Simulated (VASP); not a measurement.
# InAs (F-43m) in VASP: single point with r2SCAN

Aim: the single point of InAs with r2SCAN.

Program: VASP 6.6.1. These are calculated values, not measurements. Logs are shortened: lines on timing, memory, paths and dates and some standing lists are left out, and cuts for length are marked.

### Step 1. The cell of the first run

The structure is cubic, space group F-43m (No. 216). Conventional cell: a = 6.058 Å, b = 6.058 Å, c = 6.058 Å, α = 90.00°, β = 90.00°, γ = 90.00°. In (site symmetry -43m) has 4 As at 2.62 Å within 3.5 Å. As (site symmetry -43m) has 4 In at 2.62 Å within 3.5 Å.

### Step 2. Single point, r2SCAN, non-collinear spin, zero start, spin-orbit coupling

POSCAR

```
InAs
1.0
    0.0000000000      3.0290000000      3.0290000000
    3.0290000000      0.0000000000      3.0290000000
    3.0290000000      3.0290000000      0.0000000000
In As
1 1
Direct
    0.0000000000      0.0000000000      0.0000000000
    0.2500000000      0.2500000000      0.2500000000
```

INCAR.step1

```
PREC = Accurate
ENCUT = 550
ISMEAR = 0
SIGMA = 0.01
LREAL = False
LASPH = True
NELM = 200
MAGMOM = 0 0 0 0 0 0
LSORBIT = True
GGA_COMPAT = False
NBANDS = 30
GGA = PE
ALGO = Normal
EDIFF = 1E-5
LWAVE = True
LCHARG = False
```

INCAR.step2

```
PREC = Accurate
ENCUT = 550
EDIFF = 1E-6
ISMEAR = 0
SIGMA = 0.01
LREAL = False
LASPH = True
NELM = 200
ALGO = Normal
ISIF = 2
LWAVE = False
LCHARG = False
MAGMOM = 0 0 0 0 0 0
LORBIT = 11
LSORBIT = True
GGA_COMPAT = False
LORBMOM = True
METAGGA = R2SCAN
LMIXTAU = True
NBANDS = 30
ISTART = 1
```

KPOINTS

```
Automatic mesh
0
Gamma
  8 8 8
```

Potentials or basis: VASP PAW PBE potentials, release 64 (In_d, As).

On the command line:

```bash
$ cat potpaw_PBE.64/In_d/POTCAR potpaw_PBE.64/As/POTCAR > POTCAR
$ cp INCAR.step1 INCAR
$ mpirun -np 1 vasp_ncl > vasp.out
$ cp INCAR.step2 INCAR
$ mpirun -np 1 vasp_ncl > vasp.out
```

OUTCAR:

```text
PREC = Accurate
   ENCUT = 550
   EDIFF = 1E-6
   ISMEAR = 0
   LREAL = False
   LASPH = True
   NELM = 200
   ISIF = 2
   LORBIT = 11
   LSORBIT = True
   METAGGA = R2SCAN
   ISTART = 1

 ion  position               nearest neighbor table
   1  0.000  0.000  0.000-   2 2.62   2 2.62   2 2.62   2 2.62
   2  0.250  0.250  0.250-   1 2.62   1 2.62   1 2.62   1 2.62

  LATTYP: Found a face centered cubic cell.
 ALAT       =     6.0580000000

  Lattice vectors:

 A1 = (   0.0000000000,   3.0290000000,   3.0290000000)
 A2 = (   3.0290000000,   0.0000000000,   3.0290000000)
 A3 = (   3.0290000000,   3.0290000000,   0.0000000000)

Analysis of symmetry for initial positions (statically):
=====================================================================
 Subroutine PRICEL returns:
 Original cell was already a primitive cell.

 Routine SETGRP: Setting up the symmetry group for a
 face centered cubic supercell.

 Subroutine GETGRP returns: Found 24 space group operations
 (whereof 24 operations were pure point group operations)
 out of a pool of 48 trial point group operations.

The static configuration has the point symmetry T_d .

Analysis of symmetry for dynamics (positions and initial velocities):
=====================================================================
 Subroutine PRICEL returns:
 Original cell was already a primitive cell.

 Routine SETGRP: Setting up the symmetry group for a
 face centered cubic supercell.

 Subroutine GETGRP returns: Found 24 space group operations
 (whereof 24 operations were pure point group operations)
 out of a pool of 48 trial point group operations.

The dynamic configuration has the point symmetry T_d .

Analysis of structural, dynamic, and magnetic symmetry:
=====================================================================
 Subroutine PRICEL returns:
 Original cell was already a primitive cell.

 Routine SETGRP: Setting up the symmetry group for a
 face centered cubic supercell.

 Subroutine GETGRP returns: Found 24 space group operations
 (whereof 24 operations were pure point group operations)
 out of a pool of 48 trial point group operations.

The overall configuration has the point symmetry T_d .

 Subroutine INISYM returns: Found 24 space group operations
 (whereof 24 operations are pure point group operations),
 and found     1 'primitive' translations

----------------------------------------------------------------------------------------

                                     Primitive cell

  volume of cell :      55.5812

  direct lattice vectors                    reciprocal lattice vectors
     0.000000000  3.029000000  3.029000000    -0.165070981  0.165070981  0.165070981
     3.029000000  0.000000000  3.029000000     0.165070981 -0.165070981  0.165070981
     3.029000000  3.029000000  0.000000000     0.165070981  0.165070981 -0.165070981

  length of vectors
     4.283652880  4.283652880  4.283652880     0.285911325  0.285911325  0.285911325

  position of ions in fractional coordinates (direct lattice)
     0.000000000  0.000000000  0.000000000
     0.250000000  0.250000000  0.250000000

  ion indices of the primitive-cell ions
   primitive index   ion index
                 1           1
                 2           2

----------------------------------------------------------------------------------------

 KPOINTS: Automatic mesh

Automatic generation of k-mesh.
 Grid dimensions read from file:
 generate k-points for:    8    8    8

 Generating k-lattice:

  Cartesian coordinates                     Fractional coordinates (reciprocal lattice)
    -0.020633873  0.020633873  0.020633873     0.125000000  0.000000000  0.000000000
     0.020633873 -0.020633873  0.020633873     0.000000000  0.125000000  0.000000000
     0.020633873  0.020633873 -0.020633873     0.000000000  0.000000000  0.125000000

  Length of vectors
     0.035738916  0.035738916  0.035738916

  Shift w.r.t. Gamma in fractional coordinates (k-lattice)
     0.000000000  0.000000000  0.000000000

 Subroutine IBZKPT returns following result:
 ===========================================

 Found     43 irreducible k-points:

 Following reciprocal coordinates:
            Coordinates               Weight
  0.000000  0.000000  0.000000      1.000000
  0.125000  0.000000  0.000000      4.000000
 -0.125000  0.000000  0.000000      4.000000
  0.250000  0.000000  0.000000      4.000000
[... 47 lines left out ...]
   POTIM  = 0.5000    time-step for ionic-motion
   TEBEG  =    0.0;   TEEND  =   0.0 temperature during run
   PSTRESS=    0.0 pullay stress
   NELECT =      18.0000    total number of electrons
   NUPDOWN=      -1.0000    fix difference up-down
   EMIN   =  10.00;   EMAX   =-10.00  energy-range for DOS
   EFERMI =   0.00;   METHOD = LEGACY
   ISMEAR =     0;   SIGMA  =   0.01  broadening in eV -4-tet -1-fermi 0-gaus
   EFERMI_NEDOS =   21; number of points for ismear=-14 and -15
   IALGO  =     38    algorithm
   IMIX   =      4    mixing-type and parameters
     AMIX     =   0.40;   BMIX     =  1.00
     AMIX_MAG =   1.60;   BMIX_MAG =  1.00
  volume/ion in A,a.u.               =      27.79       187.54
  Fermi-wavevector in a.u.,A,eV,Ry     =   1.124233  2.124493 17.196406  1.263900
  Thomas-Fermi vector in A             =   2.260904
   LORBIT       =     11    0 simple, 1 ext, 2 COOP (PROOUT), +10 PAW based schemes
   METAGGA = R2SCAN    functional components
   LHFCALC =     F    Hartree Fock is set to
   AEXX    =    0.0000 exact exchange contribution
   IVDW    =     0    specifies the selected vdW correction
   LEPSILON=     F    determine dielectric tensor
   LRPA    =     F    only Hartree local field effects (RPA)
 Gauss-broadening in eV      SIGMA  =   0.01
  energy-cutoff  :      550.00
  volume of cell :       55.58
 maximum number of plane-waves:      3320
 NGX is ok and might be reduce to    36
   NGX = 17   NGY = 17   NGZ = 17

 number of electron      18.0000004 magnetization       0.0000000      0.0000000     -0.0000000

 number of electron      18.0000004 magnetization       0.0000000      0.0000000      0.0000000

 number of electron      18.0000004 magnetization      -0.0000000      0.0000000     -0.0000000

 number of electron      18.0000004 magnetization      -0.0000000     -0.0000000     -0.0000000

 Free energy of the ion-electron system (eV)
  ---------------------------------------------------
  ext. energy  EPLUGINS =         0.00000000
  ---------------------------------------------------
  free energy    TOTEN  =       -38.09863902 eV

  energy without entropy =      -38.09863902  energy(sigma->0) =      -38.09863902

 E-fermi :   4.3785     XC(G=0):  -9.6314

 val. band max:        4.3278707419   @ k =   0.0000   0.0000   0.0000
 cond. band min:       4.4383200602   @ k =   0.0000   0.0000   0.0000
 fundamental gap:      0.1104493184
 Fermi energy:         4.3784789186

 k-point     1 :       0.0000    0.0000    0.0000
  band No.  band energies     occupation
      1     -11.0767      1.00000
      2     -11.0767      1.00000
      3     -11.0767      1.00000
      4     -11.0767      1.00000
      5     -10.2865      1.00000
      6     -10.2865      1.00000
[... 781 lines left out ...]
     29      15.8177      0.00000
     30      15.8347      0.00000

 [... further k-points ...]

------------------------ aborting loop because EDIFF is reached ----------------------------------------

  FORCE on cell =-STRESS in cart. coord.  units (eV):
  Direction    XX          YY          ZZ          XY          YZ          ZX
  --------------------------------------------------------------------------------------
  -------------------------------------------------------------------------------------
  Total        0.5172871      0.5172871      0.5172871     -0.0000000     -0.0000000     -0.0000000
  in kB       14.9112634     14.9112634     14.9112634     -0.0000000     -0.0000000     -0.0000000
  external PRESSURE =      14.9112634 kB  Pullay stress =       0.0000000 kB

 VOLUME and BASIS-vectors are now :
 -----------------------------------------------------------------------------
  energy-cutoff  :      550.00
  volume of cell :       55.58
      direct lattice vectors                 reciprocal lattice vectors
     0.000000000  3.029000000  3.029000000    -0.165070981  0.165070981  0.165070981
     3.029000000  0.000000000  3.029000000     0.165070981 -0.165070981  0.165070981
     3.029000000  3.029000000  0.000000000     0.165070981  0.165070981 -0.165070981

 POSITION                                       TOTAL-FORCE (eV/Angst)
 -----------------------------------------------------------------------------------
      0.00000      0.00000      0.00000         0.000000      0.000000     -0.000000
      1.51450      1.51450      1.51450        -0.000000     -0.000000      0.000000
 -----------------------------------------------------------------------------------
    total drift:                                0.000000      0.000000      0.000000

  FREE ENERGIE OF THE ION-ELECTRON SYSTEM (eV)
  ---------------------------------------------------
  free  energy   TOTEN  =       -38.0986390176 eV

  energy  without entropy=      -38.0986390176  energy(sigma->0) =      -38.09863902

 orbital moment (x)

 # of ion     p       d       tot
 ----------------------------------------
  1         0.000  -0.000   0.000
  2         0.000   0.000   0.000
 ----------------------------------------
            0.000  -0.000   0.000

 orbital moment (y)

 # of ion     p       d       tot
 ----------------------------------------
  1         0.000   0.000   0.000
  2         0.000  -0.000  -0.000
 ----------------------------------------
            0.000   0.000   0.000

 orbital moment (z)

 # of ion     p       d       tot
 ----------------------------------------
  1         0.000   0.000   0.000
  2         0.000  -0.000  -0.000
 ----------------------------------------
            0.000   0.000   0.000

 Spin-Orbit-Coupling matrix elements

 Ion:    1  E_soc:     -0.0686842
 l=   1
     0.0000000    -0.0052042    -0.0052042
    -0.0052042     0.0000000    -0.0052042
    -0.0052042    -0.0052042     0.0000000
 l=   2
     0.0000000    -0.0012686     0.0000000    -0.0012686    -0.0049746
    -0.0012686     0.0000000    -0.0037309    -0.0012686    -0.0012436
     0.0000000    -0.0037309     0.0000000    -0.0037309     0.0000000
    -0.0012686    -0.0012686    -0.0037309     0.0000000    -0.0012436
    -0.0049746    -0.0012436     0.0000000    -0.0012436     0.0000000
 l=   3
     0.0000000     0.0000000     0.0000000     0.0000000     0.0000000     0.0000000     0.0000000
     0.0000000     0.0000000     0.0000000     0.0000000     0.0000000     0.0000000     0.0000000
     0.0000000     0.0000000     0.0000000     0.0000000     0.0000000     0.0000000     0.0000000
     0.0000000     0.0000000     0.0000000     0.0000000     0.0000000     0.0000000     0.0000000
     0.0000000     0.0000000     0.0000000     0.0000000     0.0000000     0.0000000     0.0000000
     0.0000000     0.0000000     0.0000000     0.0000000     0.0000000     0.0000000     0.0000000
     0.0000000     0.0000000     0.0000000     0.0000000     0.0000000     0.0000000     0.0000000

 Ion:    2  E_soc:     -0.0245219
 l=   1
     0.0000000    -0.0040846    -0.0040846
    -0.0040846     0.0000000    -0.0040846
    -0.0040846    -0.0040846     0.0000000
 l=   2
     0.0000000    -0.0000012     0.0000000    -0.0000012    -0.0000011
    -0.0000012     0.0000000    -0.0000009    -0.0000012    -0.0000003
     0.0000000    -0.0000009     0.0000000    -0.0000009     0.0000000
    -0.0000012    -0.0000012    -0.0000009     0.0000000    -0.0000003
    -0.0000011    -0.0000003     0.0000000    -0.0000003     0.0000000
 l=   3
     0.0000000     0.0000000     0.0000000     0.0000000     0.0000000     0.0000000     0.0000000
     0.0000000     0.0000000     0.0000000     0.0000000     0.0000000     0.0000000     0.0000000
     0.0000000     0.0000000     0.0000000     0.0000000     0.0000000     0.0000000     0.0000000
     0.0000000     0.0000000     0.0000000     0.0000000     0.0000000     0.0000000     0.0000000
     0.0000000     0.0000000     0.0000000     0.0000000     0.0000000     0.0000000     0.0000000
     0.0000000     0.0000000     0.0000000     0.0000000     0.0000000     0.0000000     0.0000000
     0.0000000     0.0000000     0.0000000     0.0000000     0.0000000     0.0000000     0.0000000

 total charge

# of ion       s       p       d       tot
------------------------------------------
    1        0.833   0.760   9.891  11.485
    2        1.212   1.616   0.022   2.850
--------------------------------------------------
tot          2.045   2.376   9.914  14.335

 magnetization (x)

# of ion       s       p       d       tot
------------------------------------------
    1       -0.000  -0.000   0.000  -0.000
    2       -0.000   0.000   0.000   0.000
--------------------------------------------------
tot         -0.000   0.000   0.000   0.000

 magnetization (y)

# of ion       s       p       d       tot
------------------------------------------
    1        0.000  -0.000   0.000  -0.000
    2       -0.000  -0.000   0.000  -0.000
--------------------------------------------------
tot         -0.000  -0.000   0.000  -0.000

 magnetization (z)

# of ion       s       p       d       tot
------------------------------------------
    1        0.000  -0.000   0.000  -0.000
    2        0.000   0.000  -0.000   0.000
--------------------------------------------------
tot          0.000   0.000   0.000   0.000
```

Run time: 26 min. Hardware: 1 thread of Oxide Virtual Turin-like, shared host; peak memory 0.49 GiB.

What came out:

```
Free energy                                           : -38.0986 eV
Pressure                                              : 1.5 GPa
Net moment                                            : 0.00 μB per cell
Valence electrons inside the program's atomic spheres : In 11.48; As 2.85
```

Moments on the atoms (μB; x, y, z):
```
In  0.00 0.00 0.00
As  0.00 0.00 0.00
```

Caveat: the PAW data sets were made with another functional, which shifts forces and pressure a little.
